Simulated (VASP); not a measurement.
TaN, 2 atoms in the cell. The structure is cubic, space group Fm-3m (No. 225). The conventional cell has a = 4.420 Å, b = 4.420 Å, c = 4.420 Å, α = 90.00°, β = 90.00°, γ = 90.00°. Ta (site symmetry m-3m) has 6 N at 2.21 Å within 2.9 Å. Within 2.9 Å of N (site symmetry m-3m) lie 6 Ta at 2.21 Å. 

| Item | Value |
| --- | --- |
| Program | VASP 6.6.1 |
| Task | single point |
| Functional | PBE |
| Potentials or basis | VASP PAW PBE potentials, release 64 (Ta_pv, N) |
| Cutoff | 600 eV |
| k mesh | 6 × 6 × 6 |
| Occupations | gaussian, width 0.1 eV |
| Spin | no spin polarisation |
| Dipole correction | no |
| Further INCAR settings | ALGO = Normal; EDIFF = 1e-06; NBANDS = 15 |

Potentials or basis: VASP PAW PBE potentials, release 64 (Ta_pv, N).

Command:

```bash
$ cat potpaw_PBE.64/Ta_pv/POTCAR potpaw_PBE.64/N/POTCAR > POTCAR
$ mpirun -np 1 vasp_std > vasp.out
```

Hardware: 1 thread of Intel(R) Xeon(R) Processor (Emerald Rapids), with other jobs on the host.

Q: Estimate the wall time of this run.

A: Wall time 13 s on 1 thread of Intel(R) Xeon(R) Processor (Emerald Rapids), on a shared host, peak memory 0.16 GiB. Counts: scf iterations 12, k points 16.
